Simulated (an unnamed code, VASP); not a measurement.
## One calculation of Ir, two programs

```
Ir
1.0
    12.70962    0.00000    0.00000
     0.00000    2.31942    0.00000
     0.00000    0.00000    7.46992
Ir
2
Direct
  0.25000 0.00000 0.16399
  0.75000 0.00000 0.83601
```

Alike in both runs: task single point; functional LDA; k mesh 3 × 13 × 4; occupations gaussian, width 0.05 eV; no spin polarisation.

|  | VASP | unnamed code |
| --- | --- | --- |
| version | VASP 6.6.1 | unnamed code |
| potentials or method | VASP PAW LDA potentials, release 64 (Ir), cutoff 520 eV | plane waves, PAW |
| valence electrons in the cell | 18 | 34 |

```csv
,VASP,unnamed code,unnamed code less VASP
pressure (GPa),-2.1,-2.2,-0.13
"traceless stress, the component that is largest in VASP (GPa)",-4.15,-4.44,-0.291
```

LDA's correlation is that of Perdew and Zunger in VASP and of Perdew and Wang (1992) in the unnamed code. VASP's potentials hold 18 valence electrons a cell and the unnamed code's 34, so a difference there can come from the potentials and not from the codes.

Neither program's run includes spin-orbit coupling.
